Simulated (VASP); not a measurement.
BeSi7O15 (a cell with a defect): single point with PBE

System: BeSi7O15 (a cell with a defect).

```
Si Be O
1.0
     0.00000    5.08139    7.09441
     5.08139    0.00000    7.09441
     5.08139    5.08139    0.00000
Si Be O
7 1 15
Direct
  0.25519 0.22863 0.53702
  0.75817 0.71965 0.05290
  0.19649 0.53805 0.10184
  0.70077 0.00060 0.61951
  0.34243 0.89874 0.35864
  0.84045 0.40038 0.84765
  0.01918 0.98110 0.17902
  0.49320 0.53646 0.69342
  0.06861 0.35777 0.71833
  0.55681 0.88130 0.20455
  0.09790 0.76401 0.14975
  0.47466 0.08182 0.63084
  0.98016 0.56620 0.12819
  0.19085 0.99155 0.20008
  0.70648 0.47695 0.68987
  0.89544 0.17291 0.99946
  0.39277 0.68234 0.50215
  0.23489 0.06975 0.50286
  0.72448 0.58111 0.99345
  0.36443 0.47093 0.88853
  0.84226 0.03171 0.41048
  0.28350 0.37726 0.31970
  0.78164 0.88621 0.82940
```

```
Program             : VASP 6.6.1
Task                : single point
Functional          : PBE
Potentials or basis : VASP PAW PBE potentials, release 64 (Si, Be, O)
Cutoff              : 520 eV
k mesh              : 1 × 1 × 1
Occupations         : fermi-dirac, width 0.01 eV
Spin                : no spin polarisation
```

The pressure is -3.8 GPa. The largest force is 1.214 eV/Å.

Forces on the atoms (eV/Å):
```
Si  -0.209 -0.270 -0.055
Si  -0.596  0.264 -0.091
Si   0.442 -0.107  0.075
Si   0.118 -0.137 -0.255
Si   0.103  0.048  0.286
Si   0.699  0.218  0.106
Si   0.227  0.160  0.103
Be   0.480  0.032  0.136
O   -0.305 -0.093  0.082
O   -0.604  0.097 -0.396
O   -0.122 -0.116  0.525
O   -0.026 -0.289  0.098
O    0.006 -0.536  0.162
O    0.085  0.356 -0.101
O    0.505 -0.016 -0.317
O    0.400  0.020  0.141
O   -0.074  0.211 -0.257
O   -0.342 -0.148  0.118
O   -0.873 -0.021  0.157
O    1.142  0.338 -0.231
O   -0.384 -0.054 -0.017
O   -0.377 -0.047 -0.087
O   -0.295  0.091 -0.184
```

Stress tensor (GPa, compression positive):
```
-6.54 -0.54 -0.75
-0.54 -2.46 -1.08
-0.75 -1.08 -2.40
```

Levels at points of the mesh, in eV from the Fermi level:
```tsv
k point	band 56	band 57	band 58	band 59	band 60	band 61	band 62	band 63	band 64	band 65
(0.00, 0.00, 0.00)	-1.23	-0.95	-0.71	-0.63	-0.30	2.90	4.12	5.44	7.22	7.43
```

It took 2.4 min on 1 thread of Intel Xeon 8481C (shared host), peak memory 0.56 GiB.

Caveat: the k points lie up to 0.98 Å⁻¹ apart, too coarse for converged energies, forces and pressures.
